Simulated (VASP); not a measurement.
# TiCo in VASP: further runs

Runs on TiCo. Level: PBE. Tasks: single point.

Program: VASP 6.6.1. These are calculated values, not measurements. Logs are shortened: lines on timing, memory, paths and dates and some standing lists are left out, and cuts for length are marked.

### Step 1. The cell of the first run

The typed cell holds 2 atoms: a = 2.985 Å, b = 2.985 Å, c = 2.986 Å, α = 90.00°, β = 90.00°, γ = 90.00°.

### Step 2. Single point, PBE, collinear spin, ferromagnetic start

The input, INCAR:

```
ALGO = Normal
EDIFF = 1E-6
ENCUT = 600
GGA = PE
GGA_COMPAT = False
ISIF = 2
ISMEAR = 0
ISPIN = 2
LASPH = True
LCHARG = False
LMAXMIX = 4
LORBIT = 11
LREAL = False
LWAVE = False
MAGMOM = 3.5 0
NBANDS = 22
NELM = 200
PREC = Accurate
SIGMA = 0.1
```

The input, KPOINTS:

```
k-points
0
Gamma
  14 14 14
```

The input, POSCAR:

```
TiCo
1.0
    2.9852181984      0.0000000000      0.0000000000
    0.0000000000      2.9852181984      0.0000000000
    0.0000000000      0.0000000000      2.9860281556
Co Ti
1 1
Direct
    0.0000000000      0.0000000000      0.0000000000
    0.5000000000      0.5000000000      0.5000000000
```

Potentials or basis: VASP PAW PBE potentials, release 64 (Co, Ti_sv).

Run with:

```sh
> cat potpaw_PBE.64/Co/POTCAR potpaw_PBE.64/Ti_sv/POTCAR > POTCAR
> mpirun -np 1 vasp_std > vasp.out
```

OUTCAR:

```text
EDIFF = 1E-6
   ENCUT = 600
   GGA = PE
   ISIF = 2
   ISMEAR = 0
   ISPIN = 2
   LASPH = True
   LORBIT = 11
   LREAL = False
   NELM = 200
   PREC = Accurate

 ion  position               nearest neighbor table
   1  0.000  0.000  0.000-   2 2.59   2 2.59   2 2.59   2 2.59   2 2.59   2 2.59   2 2.59   2 2.59

   2  0.500  0.500  0.500-   1 2.59   1 2.59   1 2.59   1 2.59   1 2.59   1 2.59   1 2.59   1 2.59

  LATTYP: Found a simple tetragonal cell.
 ALAT       =     2.9852181984
 C/A-ratio  =     1.0002713226

  Lattice vectors:

 A1 = (   2.9852181984,   0.0000000000,   0.0000000000)
 A2 = (   0.0000000000,   2.9852181984,   0.0000000000)
 A3 = (   0.0000000000,   0.0000000000,   2.9860281556)

Analysis of symmetry for initial positions (statically):
=====================================================================
 Subroutine PRICEL returns:
 Original cell was already a primitive cell.

 Routine SETGRP: Setting up the symmetry group for a
 simple tetragonal supercell.

 Subroutine GETGRP returns: Found 16 space group operations
 (whereof 16 operations were pure point group operations)
 out of a pool of 16 trial point group operations.

The static configuration has the point symmetry D_4h.

Analysis of symmetry for dynamics (positions and initial velocities):
=====================================================================
 Subroutine PRICEL returns:
 Original cell was already a primitive cell.

 Routine SETGRP: Setting up the symmetry group for a
 simple tetragonal supercell.

 Subroutine GETGRP returns: Found 16 space group operations
 (whereof 16 operations were pure point group operations)
 out of a pool of 16 trial point group operations.

The dynamic configuration has the point symmetry D_4h.

Analysis of structural, dynamic, and magnetic symmetry:
=====================================================================
 Subroutine PRICEL returns:
 Original cell was already a primitive cell.

 Routine SETGRP: Setting up the symmetry group for a
 simple tetragonal supercell.

 Subroutine GETGRP returns: Found 16 space group operations
 (whereof 16 operations were pure point group operations)
 out of a pool of 16 trial point group operations.

The overall configuration has the point symmetry D_4h.

 Subroutine INISYM returns: Found 16 space group operations
 (whereof 16 operations are pure point group operations),
 and found     1 'primitive' translations

----------------------------------------------------------------------------------------

                                     Primitive cell

  volume of cell :      26.6101

  direct lattice vectors                    reciprocal lattice vectors
     2.985218198  0.000000000  0.000000000     0.334983888  0.000000000  0.000000000
     0.000000000  2.985218198  0.000000000     0.000000000  0.334983888  0.000000000
     0.000000000  0.000000000  2.986028156     0.000000000  0.000000000  0.334893024

  length of vectors
     2.985218198  2.985218198  2.986028156     0.334983888  0.334983888  0.334893024

  position of ions in fractional coordinates (direct lattice)
     0.000000000  0.000000000  0.000000000
     0.500000000  0.500000000  0.500000000

  ion indices of the primitive-cell ions
   primitive index   ion index
                 1           1
                 2           2

----------------------------------------------------------------------------------------

 KPOINTS: k-points

Automatic generation of k-mesh.
 Grid dimensions read from file:
 generate k-points for:   14   14   14

 Generating k-lattice:

  Cartesian coordinates                     Fractional coordinates (reciprocal lattice)
     0.023927421  0.000000000  0.000000000     0.071428571  0.000000000  0.000000000
     0.000000000  0.023927421  0.000000000     0.000000000  0.071428571  0.000000000
     0.000000000  0.000000000  0.023920930     0.000000000  0.000000000  0.071428571

  Length of vectors
     0.023927421  0.023927421  0.023920930

  Shift w.r.t. Gamma in fractional coordinates (k-lattice)
     0.000000000  0.000000000  0.000000000

 Subroutine IBZKPT returns following result:
 ===========================================

 Found    288 irreducible k-points:

 Following reciprocal coordinates:
            Coordinates               Weight
  0.000000  0.000000  0.000000      1.000000
  0.071429  0.000000  0.000000      4.000000
  0.142857  0.000000  0.000000      4.000000
  0.214286  0.000000  0.000000      4.000000
  0.285714  0.000000  0.000000      4.000000
  0.357143  0.000000  0.000000      4.000000
[... 16 lines left out ...]
  0.285714  0.214286  0.000000      8.000000
  0.357143  0.214286  0.000000      8.000000
 [... further k-points ...]
   k-points           NKPTS =    288   k-points in BZ     NKDIM =    288   number of bands    NBANDS=     22
   number of dos      NEDOS =    301   number of ions     NIONS =      2
   total plane-waves  NPLWV =  13824
   dimension x,y,z NGX =    24 NGY =   24 NGZ =   24
   dimension x,y,z NGXF=    48 NGYF=   48 NGZF=   48
   ions per type =               1   1
   NGX,Y,Z   is equivalent  to a cutoff of  13.37, 13.37, 13.36 a.u.
   NGXF,Y,Z  is equivalent  to a cutoff of  26.73, 26.73, 26.72 a.u.
 SYSTEM =  unknown system
   PREC   = accura    normal or accurate (medium, high low for compatibility)
   ISTART =      0    job   : 0-new  1-cont  2-samecut
   ICHARG =      2    charge: 1-file 2-atom 10-const
   ISPIN  =      2    spin polarized calculation?
   LNONCOLLINEAR =      F non collinear calculations
   LSORBIT =      F    spin-orbit coupling
   LASPH  =      T    aspherical Exc in radial PAW
   ENCUT  =  600.0 eV  44.10 Ry    6.64 a.u.   5.96  5.96  5.96*2*pi/ulx,y,z
   NELM   =    200;   NELMIN=  2; NELMDL= -5     # of ELM steps
   EDIFF  = 0.1E-05   stopping-criterion for ELM
   LREAL  =      F    real-space projection
   EDIFFG = 0.1E-04   stopping-criterion for IOM
   NSW    =      0    number of steps for IOM
   IBRION =     -1    ionic relax: 0-MD 1-quasi-New 2-CG
   NFREE  =      0    steps in history (QN), initial steepest desc. (CG)
   ISIF   =      2    stress and relaxation
   ISYM   =      2    0-nonsym 1-usesym 2-fastsym
   POTIM  = 0.5000    time-step for ionic-motion
   TEBEG  =    0.0;   TEEND  =   0.0 temperature during run
   PSTRESS=    0.0 pullay stress
   NELECT =      21.0000    total number of electrons
   NUPDOWN=      -1.0000    fix difference up-down
   EMIN   =  10.00;   EMAX   =-10.00  energy-range for DOS
   EFERMI =   0.00;   METHOD = LEGACY
   ISMEAR =     0;   SIGMA  =   0.10  broadening in eV -4-tet -1-fermi 0-gaus
   EFERMI_NEDOS =   21; number of points for ismear=-14 and -15
   IALGO  =     38    algorithm
   IMIX   =      4    mixing-type and parameters
     AMIX     =   0.40;   BMIX     =  1.00
     AMIX_MAG =   1.60;   BMIX_MAG =  1.00
  volume/ion in A,a.u.               =      13.31        89.79
  Fermi-wavevector in a.u.,A,eV,Ry     =   1.512862  2.858894 31.140343  2.288751
  Thomas-Fermi vector in A             =   2.622730
   LORBIT       =     11    0 simple, 1 ext, 2 COOP (PROOUT), +10 PAW based schemes
   GGA     = PE    functional components
   LHFCALC =     F    Hartree Fock is set to
   AEXX    =    0.0000 exact exchange contribution
   IVDW    =     0    specifies the selected vdW correction
   LEPSILON=     F    determine dielectric tensor
   LRPA    =     F    only Hartree local field effects (RPA)
 spin polarized calculation
 Gauss-broadening in eV      SIGMA  =   0.10
  energy-cutoff  :      600.00
  volume of cell :       26.61
 maximum number of plane-waves:       912
 NGX is ok and might be reduce to    24

 number of electron      20.9999983 magnetization       0.8748236

 Free energy of the ion-electron system (eV)
  ---------------------------------------------------
  ext. energy  EPLUGINS =         0.00000000
  ---------------------------------------------------
  free energy    TOTEN  =       -15.67830131 eV

  energy without entropy =      -15.66838030  energy(sigma->0) =      -15.67334081

 E-fermi :   9.9286     XC(G=0): -12.5779

 val. band max:        9.9266515697   @ k =   0.3571   0.3571   0.2143
 cond. band min:       9.9287103511   @ k =   0.3571   0.0714   0.3571
 fundamental gap:      0.0020587814
 Fermi energy:         9.9286320753

 spin component 1

 k-point     1 :       0.0000    0.0000    0.0000
  band No.  band energies     occupation
      1     -47.2083      1.00000
      2     -23.3015      1.00000
      3     -23.3011      1.00000
      4     -23.3011      1.00000
      5       2.2483      1.00000
      6       5.7495      1.00000
[... 14 lines left out ...]
     21      29.2661      0.00000
     22      30.8851      0.00000
[... 552 lines left out ...]
  band No.  band energies     occupation
      1     -47.1712      1.00000
      2     -23.5283      1.00000
      3     -23.3925      1.00000
      4     -23.2731      1.00000
      5       4.9761      1.00000
      6       6.3576      1.00000
[... 14 lines left out ...]
     21      27.9949      0.00000
     22      29.4890      0.00000

 [... further k-points ...]

 spin component 2

 k-point     1 :       0.0000    0.0000    0.0000
  band No.  band energies     occupation
      1     -47.2186      1.00000
      2     -23.3127      1.00000
      3     -23.3124      1.00000
      4     -23.3124      1.00000
      5       2.2414      1.00000
      6       6.4306      1.00000
[... 14 lines left out ...]
     21      29.4327      0.00000
     22      30.7673      0.00000
[... 552 lines left out ...]
  band No.  band energies     occupation
      1     -47.1812      1.00000
      2     -23.5419      1.00000
      3     -23.4048      1.00000
      4     -23.2842      1.00000
      5       5.0462      1.00000
      6       6.8890      1.00000
[... 14 lines left out ...]
     21      27.9044      0.00000
     22      29.5547      0.00000

 [... further k-points ...]

------------------------ aborting loop because EDIFF is reached ----------------------------------------

  FORCE on cell =-STRESS in cart. coord.  units (eV):
  Direction    XX          YY          ZZ          XY          YZ          ZX
  --------------------------------------------------------------------------------------
  -------------------------------------------------------------------------------------
  Total       -0.0809331     -0.0809331     -0.0857109      0.0000000      0.0000000      0.0000000
  in kB       -4.8729383     -4.8729383     -5.1606032      0.0000000      0.0000000      0.0000000
  external PRESSURE =      -4.9688266 kB  Pullay stress =       0.0000000 kB

 VOLUME and BASIS-vectors are now :
 -----------------------------------------------------------------------------
  energy-cutoff  :      600.00
  volume of cell :       26.61
      direct lattice vectors                 reciprocal lattice vectors
     2.985218198  0.000000000  0.000000000     0.334983888  0.000000000  0.000000000
     0.000000000  2.985218198  0.000000000     0.000000000  0.334983888  0.000000000
     0.000000000  0.000000000  2.986028156     0.000000000  0.000000000  0.334893024

 POSITION                                       TOTAL-FORCE (eV/Angst)
 -----------------------------------------------------------------------------------
      0.00000      0.00000      0.00000         0.000000      0.000000      0.000000
      1.49261      1.49261      1.49301         0.000000      0.000000      0.000000
 -----------------------------------------------------------------------------------
    total drift:                                0.000000      0.000000     -0.000000

  FREE ENERGIE OF THE ION-ELECTRON SYSTEM (eV)
  ---------------------------------------------------
  free  energy   TOTEN  =       -15.6783013102 eV

  energy  without entropy=      -15.6683803032  energy(sigma->0) =      -15.67334081

 total charge

# of ion       s       p       d       tot
------------------------------------------
    1        0.526   0.461   7.301   8.288
    2        2.247   6.180   1.860  10.287
--------------------------------------------------
tot          2.774   6.641   9.161  18.575

 magnetization (x)

# of ion       s       p       d       tot
------------------------------------------
    1        0.029  -0.005   0.930   0.954
    2       -0.002  -0.013  -0.015  -0.030
--------------------------------------------------
tot          0.026  -0.017   0.915   0.924
```

It took 7.5 min on 1 thread of Intel Xeon 8259CL, shared host; peak memory 0.41 GiB.

Results:

```yaml
Free_energy: -15.6783 eV
Pressure: -0.5 GPa
Net_moment: 0.87 μB per cell
Site_moments: Co +0.95; Ti -0.03 μB
Valence_electrons_inside_the_program's_atomic_spheres: Co 8.29; Ti 10.29
```

### Step 3. Single point, PBE, collinear spin, antiferromagnetic start

The input, INCAR:

```
SYSTEM = TiCo
PREC = Accurate ; ENCUT = 520
EDIFF = 1E-7 ; ISMEAR = 0
SIGMA = 0.1 ; LREAL = .FALSE.
LASPH = .TRUE. ; NELM = 150
ALGO = Normal ; ISIF = 2
LWAVE = .FALSE. ; LCHARG = .TRUE.
ISPIN = 2 ; MAGMOM = 2 -2 0 0
LORBIT = 11 ; LMAXMIX = 4
GGA = PE ; LVHAR = .TRUE.
NBANDS = 33 ; KPAR = 4
```

The input, KPOINTS:

```
regular mesh
0
G
  14 14 7
  0 0 0
```

The input, POSCAR:

```
TiCo
1.0
    2.9629008397      0.0000000000      0.0000000000
    0.0000000000      2.9629008397      2.9886209309
    0.0000000000      0.0000000000      5.9772418618
Co Ti
2 2
Direct
    0.0000000000      1.0000000000      0.0000000000
    0.0000000000      1.0000000000      0.5000000000
    0.5000000000      0.5000000000      0.0000000000
    0.5000000000      0.5000000000      0.5000000000
```

Potentials or basis: VASP PAW PBE potentials, release 64 (Co, Ti_sv).

Run with:

```sh
> cat potpaw_PBE.64/Co/POTCAR potpaw_PBE.64/Ti_sv/POTCAR > POTCAR
> mpirun -np 4 vasp_std > vasp.out
```

Run time: 7.4 min. Hardware: 4 MPI ranks of Oxide Virtual Turin-like, shared host; peak memory 0.67 GiB.

Results (log left out):

```
Free energy                                           : -31.3091 eV
Pressure                                              : 0.7 GPa
Band gap on the k mesh                                : zero (filled and empty bands overlap)
Net moment                                            : 0.00 μB per cell
Site moments                                          : Co +0.65, -0.65; Ti +0.00 μB
Valence electrons inside the program's atomic spheres : Co 8.32; Ti 10.30
```

Stress tensor (GPa, compression positive):
```
-0.27  0.00  0.00
 0.00  1.41  0.00
 0.00  0.00  0.99
```

Levels at points of the mesh, in eV from the Fermi level:
Spin up:
```csv
k point,band 17,band 18,band 19,band 20,band 21,band 22,band 23,band 24,band 25,band 26
"(0.00, 0.00, 0.00)",-1.50,-1.47,-0.66,-0.25,0.65,0.67,0.85,0.90,1.23,2.62
"(0.50, 0.00, 0.00)",-2.08,-1.59,-1.56,-1.05,-0.85,-0.75,-0.50,0.36,0.63,0.71
"(0.00, 0.50, 0.00)",-1.67,-1.37,-1.03,-1.02,-0.79,-0.75,-0.03,0.31,0.63,0.70
"(0.50, 0.50, 0.00)",-1.06,-0.70,0.06,0.15,0.64,0.68,0.72,0.73,1.22,1.30
```
Spin down:
```tsv
k point	band 18	band 19	band 20	band 21	band 22	band 23	band 24	band 25
(0.00, 0.00, 0.00)	-1.47	-0.66	-0.25	0.65	0.67	0.85	0.90	1.23
(0.50, 0.00, 0.00)	-1.59	-1.56	-1.05	-0.85	-0.75	-0.50	0.36	0.63
(0.00, 0.50, 0.00)	-1.37	-1.03	-1.02	-0.79	-0.75	-0.03	0.31	0.63
(0.50, 0.50, 0.00)	-0.70	0.06	0.15	0.64	0.68	0.72	0.73	1.22
```

Caveat: the antiferromagnetic order is the one typed at the start, and another may lie lower.
